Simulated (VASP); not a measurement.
# RbTlN3 (P1) in VASP: notebook, part 2 of 2

VASP 6.6.1.

## 3. Single point, PBE

INCAR reads:

```
SYSTEM = RbTlN3
PREC = Accurate ; ENCUT = 520
EDIFF = 1E-6 ; ISMEAR = 1
SIGMA = 0.15 ; LREAL = .FALSE.
LASPH = .TRUE. ; NELM = 120
ALGO = Normal ; ISIF = 2
LWAVE = .FALSE. ; LCHARG = .TRUE.
GGA = PE ; LELF = .TRUE.
LVHAR = .TRUE. ; NBANDS = 48
GGA_COMPAT = .FALSE.
```

KPOINTS reads:

```
Automatic mesh
0
G
  2 3 3
  0 0 0
```

POSCAR reads:

```
RbTlN3
1.0
    7.0173430000      0.0000000000      0.0000000000
    0.0000000000      6.0975680000      0.0000000000
   -1.4334690000      0.0000000000      4.8894130000
Tl N Rb
2 6 2
Direct
    0.1180387365      0.2565002965      0.0922742669
    0.8818149056      0.7297233914      0.9195034251
    0.1271183740      0.2713296514      0.6275170455
    0.9155872664      0.7447549580      0.4470469154
    0.3128182386     -0.1082541433      0.2471967494
    0.6339943838      0.3296089523      0.8169099235
    0.6703931692      1.1614778220      0.8046430113
    0.3352387971      0.5976151475      0.1957095872
    0.6754605848      0.2710733197      0.2925355252
    0.3276730566      0.7603611801      0.6850648534
```

Potentials or basis: VASP PAW PBE potentials, release 64 (Tl_d, N, Rb_sv).

Command:

```bash
cat potpaw_PBE.64/Tl_d/POTCAR potpaw_PBE.64/N/POTCAR potpaw_PBE.64/Rb_sv/POTCAR > POTCAR
mpirun -np 1 vasp_std > vasp.out
```

Wall time 2.6 min (1 thread of Intel Xeon (Emerald Rapids), shared host); peak memory 0.36 GiB.

It converged, with:

- Free energy: -41.4585 eV
- Pressure: 3.0 GPa
- Largest force: 10.862 eV/Å
- Band gap on the k mesh: zero (bands 37 and 38 overlap by 0.36 eV)

Forces on the atoms (eV/Å):
```
Tl    0.717  -0.196   0.156
Tl    0.583   0.208   0.205
N    -0.453   0.173  -0.056
N    -0.131  -0.180   0.008
N     0.985  -5.052  -2.770
N    -3.052  10.332  -1.109
N     2.642 -10.444  -1.384
N    -0.522   5.587   0.338
Rb   -0.374   0.104   2.482
Rb   -0.397  -0.531   2.130
```

Stress tensor (GPa, compression positive):
```
 3.09 -0.95 -1.61
-0.95 -0.34 -1.37
-1.61 -1.37  6.13
```

Levels at points of the mesh, in eV from the Fermi level:
```
           k point  band 34  band 35  band 36  band 37  band 38  band 39
(0.00, 0.00, 0.00)    -1.41    -0.71    -0.51    -0.32    -0.20     0.03
(0.50, 0.00, 0.00)    -1.41    -0.74    -0.59    -0.51    -0.27    -0.01
```

Caveat: the k points lie up to 0.47 Å⁻¹ apart; the standard files for N, O and F lose accuracy on very short bonds; spin-orbit coupling is left out, which moves the levels of the heavy elements; forces of over 1 eV/Å act on the atoms, so gaps and moduli don't describe the material at rest.

## 4. Single point, PBE

INCAR reads:

```
SYSTEM = RbTlN3
  ALGO = Normal
  EDIFF = 1E-6
  ENCUT = 520
  GGA = PE
  GGA_COMPAT = .FALSE.
  ISIF = 2
  ISMEAR = 1
  LASPH = .TRUE.
  LCHARG = .FALSE.
  LREAL = .FALSE.
  LWAVE = .FALSE.
  NBANDS = 48
  NELM = 120
  PREC = Accurate
  SIGMA = 0.15
```

KPOINTS reads:

```
k-points
0
G
  2 3 3
  0 0 0
```

POSCAR reads:

```
RbTlN3
1.0
    7.0173430000      0.0000000000      0.0000000000
    0.0000000000      6.0975680000      0.0000000000
   -1.4334690000      0.0000000000      4.8894130000
Tl N Rb
2 6 2
Direct
    0.1153184271      0.2533664241      0.1022861026
    0.8793011148      0.7183185165      0.9143717252
    0.0916225785      0.2745527397      0.5895607510
    0.9187343078      0.7124602792      0.5173643544
    0.2891765453     -0.1061431377      0.1906584696
    0.5716012330      0.3994528638      0.7759246355
    0.6895933876      1.0841911070      0.7701347790
    0.3492966659      0.6146780159      0.1800091340
    0.6616973667      0.2810561522      0.2896130885
    0.3425056684      0.7695768214      0.7168105865
```

Potentials or basis: VASP PAW PBE potentials, release 64 (Tl_d, N, Rb_sv).

Command:

```bash
cat potpaw_PBE.64/Tl_d/POTCAR potpaw_PBE.64/N/POTCAR potpaw_PBE.64/Rb_sv/POTCAR > POTCAR
mpirun -np 1 vasp_std > vasp.out
```

OUTCAR:

```text
SYSTEM = RbTlN3
   EDIFF = 1E-6
   ENCUT = 520
   GGA = PE
   ISIF = 2
   ISMEAR = 1
   LASPH = .TRUE.
   LREAL = .FALSE.
   NELM = 120
   PREC = Accurate

 ion  position               nearest neighbor table
   1  0.115  0.253  0.102-   5 2.49   3 2.54   3 2.57   8 2.71   2 3.29   9 3.58   2 3.66   9 3.69
                            10 4.11  10 4.25  10 4.27  10 4.41   9 4.46
   2  0.879  0.718  0.914-   4 2.12   7 2.60   6 2.84   1 3.29  10 3.63   1 3.66  10 3.68   9 3.84
                             9 4.10   9 4.40  10 4.46   9 4.64
   3  0.092  0.275  0.590-   1 2.54   1 2.57   9 2.97  10 3.46  10 3.52
   4  0.919  0.712  0.517-   2 2.12  10 2.88   9 3.22
   5  0.289  0.894  0.191-   8 1.76   1 2.49  10 2.66  10 2.71   9 3.45
   6  0.572  0.399  0.776-   9 2.62  10 2.74   9 2.82   2 2.84
   7  0.690  0.084  0.770-   2 2.60   9 2.68   9 2.96  10 3.05
   8  0.349  0.615  0.180-   5 1.76  10 2.53   1 2.71  10 2.91   9 2.93
   9  0.662  0.281  0.290-   6 2.62   7 2.68   6 2.82   8 2.93   7 2.96   3 2.97   4 3.22   5 3.45
                             1 3.58   1 3.69   2 3.84   2 4.10  10 4.33   2 4.40  10 4.43   1 4.46
  10  0.343  0.770  0.717-   8 2.53   5 2.66   5 2.71   6 2.74   4 2.88   8 2.91   7 3.05   3 3.46
[... 204 lines left out ...]
      6     -11.4065      2.00000
[... 499 lines left out ...]
     47       7.0041      0.00000
     48       7.3249      0.00000

------------------------ aborting loop because EDIFF is reached ----------------------------------------

  FORCE on cell =-STRESS in cart. coord.  units (eV):
  Direction    XX          YY          ZZ          XY          YZ          ZX
  --------------------------------------------------------------------------------------
  -------------------------------------------------------------------------------------
  Total        0.2407416    -23.9713338      4.2192958      5.8049566     -2.3366603     -2.4717977
  in kB        1.8436382   -183.5763380     32.3120474     44.4552931    -17.8945209    -18.9294251
  external PRESSURE =     -49.8068841 kB  Pullay stress =       0.0000000 kB

 VOLUME and BASIS-vectors are now :
 -----------------------------------------------------------------------------
  energy-cutoff  :      520.00
  volume of cell :      209.21
      direct lattice vectors                 reciprocal lattice vectors
     7.017343000  0.000000000  0.000000000     0.142504079  0.000000000  0.041779081
     0.000000000  6.097568000  0.000000000     0.000000000  0.163999811  0.000000000
    -1.433469000  0.000000000  4.889413000     0.000000000  0.000000000  0.204523529

 POSITION                                       TOTAL-FORCE (eV/Angst)
 -----------------------------------------------------------------------------------
      0.66260      1.54492      0.50012        -0.179286      0.092659     -0.138306
      4.85963      4.38000      4.47074        -0.877269      0.232435      0.875763
     -0.20217      1.67410      2.88261        -0.300277      0.814548     -0.041726
      5.70545      4.34427      2.52961         0.704692     -0.858753     -1.138582
      1.75595      5.45035      0.93221         1.478918     -7.288608      0.037819
      2.89886      2.43569      3.79382         1.876033     -3.719867     -0.338620
      3.73515      0.51336      3.76551        -1.231681      3.744280      0.610741
      2.19310      3.74804      0.88014        -2.093099      6.765762      1.080387
      4.22821      1.71376      1.41604        -0.007484     -0.155014      0.316881
      1.37595      4.69255      3.50478         0.629454      0.372557     -1.264358
 -----------------------------------------------------------------------------------
    total drift:                               -0.000531     -0.000164      0.000780

  FREE ENERGIE OF THE ION-ELECTRON SYSTEM (eV)
  ---------------------------------------------------
  free  energy   TOTEN  =       -35.3309328973 eV

  energy  without entropy=      -35.3425746554  energy(sigma->0) =      -35.33481348
```

OSZICAR:

```text
N       E                     dE             d eps       ncg     rms          rms(c)
DAV:   1     0.445567556097E+03    0.44557E+03   -0.36997E+04   960   0.141E+03
DAV:   2    -0.543289756382E+01   -0.45100E+03   -0.43882E+03  1232   0.310E+02
DAV:   3    -0.379099722873E+02   -0.32477E+02   -0.31647E+02  1168   0.769E+01
[... 11 lines left out ...]
DAV:  15    -0.353304029631E+02    0.95090E-03   -0.12615E-02  1104   0.282E-01    0.187E-01
DAV:  16    -0.353307992732E+02   -0.39631E-03   -0.14614E-03  1104   0.136E-01    0.837E-02
DAV:  17    -0.353308952380E+02   -0.95965E-04   -0.47861E-04  1136   0.615E-02    0.333E-02
DAV:  18    -0.353309234412E+02   -0.28203E-04   -0.76443E-05  1128   0.284E-02    0.114E-02
DAV:  19    -0.353309321562E+02   -0.87149E-05   -0.15653E-05  1040   0.149E-02    0.523E-03
DAV:  20    -0.353309328973E+02   -0.74114E-06   -0.20024E-06   784   0.529E-03
   1 F= -.35330933E+02 E0= -.35334813E+02  d E =0.116418E-01
```

It took 2.7 min on 1 thread of Intel Xeon (Emerald Rapids), shared host; peak memory 0.36 GiB.

What came out:

| Property | Result |
| --- | --- |
| Free energy | -35.3309 eV |
| Pressure | -5.0 GPa |
| Largest force | 7.437 eV/Å |
| Band gap on the k mesh | zero (bands 37 and 38 overlap by 0.26 eV) |

Forces in eV/Å, atoms in the order of the input:
```
Tl  -0.179  0.093 -0.138
Tl  -0.877  0.232  0.876
N   -0.300  0.815 -0.042
N    0.705 -0.859 -1.139
N    1.479 -7.289  0.038
N    1.876 -3.720 -0.339
N   -1.232  3.744  0.611
N   -2.093  6.766  1.080
Rb  -0.007 -0.155  0.317
Rb   0.629  0.373 -1.264
```

Levels at points of the mesh, in eV from the Fermi level:
| k point | band 35 | band 36 | band 37 | band 38 | band 39 | band 40 |
| --- | --- | --- | --- | --- | --- | --- |
| (0.00, 0.00, 0.00) | -0.56 | -0.54 | -0.19 | -0.17 | 0.02 | 0.13 |
| (0.50, 0.00, 0.00) | -0.68 | -0.57 | -0.51 | -0.20 | 0.05 | 0.21 |

Caveat: the k points lie up to 0.47 Å⁻¹ apart; spin-orbit coupling is left out, which moves the levels of the heavy elements; forces of over 1 eV/Å act on the atoms, so gaps and moduli don't describe the material at rest.

## 5. The runs side by side

```tsv
cell	gap on the mesh (eV)	pressure (GPa)	largest force (eV/Å)
as given, atomic positions A	none	-2.3	1.36
as given, atomic positions B	none	3.0	10.86
as given, atomic positions C	none	-5.0	7.44
```

Alike in all rows: task single point; level PBE; potentials or basis VASP PAW PBE potentials, release 64 (Tl_d, N, Rb_sv); no spin polarisation; k mesh 2 × 3 × 3; cutoff (eV) 520; smearing methfessel-paxton 0.15 eV.

Caveats: all runs use coarse meshes; spin-orbit coupling is left out, which moves the levels of the heavy elements; forces of over 1 eV/Å act on the atoms, so gaps and moduli don't describe the material at rest; the standard files for N, O and F lose accuracy on very short bonds (at least some runs).

Absolute energies hang on the potentials; compare differences alone.
